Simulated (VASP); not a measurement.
Runs of VASP 6.6.1 on TiTe. The structure is that of space group Pm-3m (No. 221), or close to it. The cells are those of the table. 

```tsv
task	level	cell	k mesh	cutoff (eV)	grid for exact exchange (PRECFOCK)	share of exact exchange	screening parameter	gap on the mesh (eV)	pressure (GPa)
single point	PBE	a = 3.582 Å, 2 atoms	7 × 7 × 7	500	-	-	-	none	-9.3
single point	PBE	a = 3.679 Å, 2 atoms	7 × 7 × 7	500	-	-	-	none	-12.4
single point	PBE	a = 3.607 Å, 2 atoms	7 × 7 × 7	500	-	-	-	none	-10.2
relaxation of cell and atoms	PBE-based screened hybrid with 25 % exact exchange	relaxed from a = 3.631 Å, 2 atoms	4 × 4 × 4	600	Normal	0.25	0.3 1/Å	none	0.0
single point	PBE	a = 3.655 Å, 2 atoms	7 × 7 × 7	500	-	-	-	none	(a)
single point	PBE	a = 3.557 Å, 2 atoms	7 × 7 × 7	500	-	-	-	none	(b)
single point	PBE-based screened hybrid with 25 % exact exchange	a = 3.399 Å, 2 atoms	4 × 4 × 4	520	Normal	0.25	0.3 1/Å	none	-0.3
```

Alike in all rows: potentials or basis VASP PAW PBE potentials, release 64 (Ti_sv, Te); no spin polarisation; smearing fermi-dirac 0.05 eV.

Q: Estimate the missing entries.

A: (a) -11.8; (b) -8.2.

Caveats: some runs use coarse meshes; spin-orbit coupling is left out, which moves the levels of the heavy elements; the cell stands under tension (at least some runs); the PAW data sets were made with another functional, which shifts forces and pressure a little (at least some runs).

A k mesh can miss the band edges, and the runs leave out spin-orbit coupling on Te.

A gap of «none» marks levels without a gap at the run's occupations.

Cost: 7 timed runs behind this (inputs of 2 atoms) needed 16 s to 51 min of wall time each (median 20 s), on one MPI rank of Intel Xeon Platinum 8259CL (Skylake/Cascade Lake). Launch command: `mpirun -np 1 vasp_std > vasp.out`. The hosts were shared with other jobs, which can slow a run.
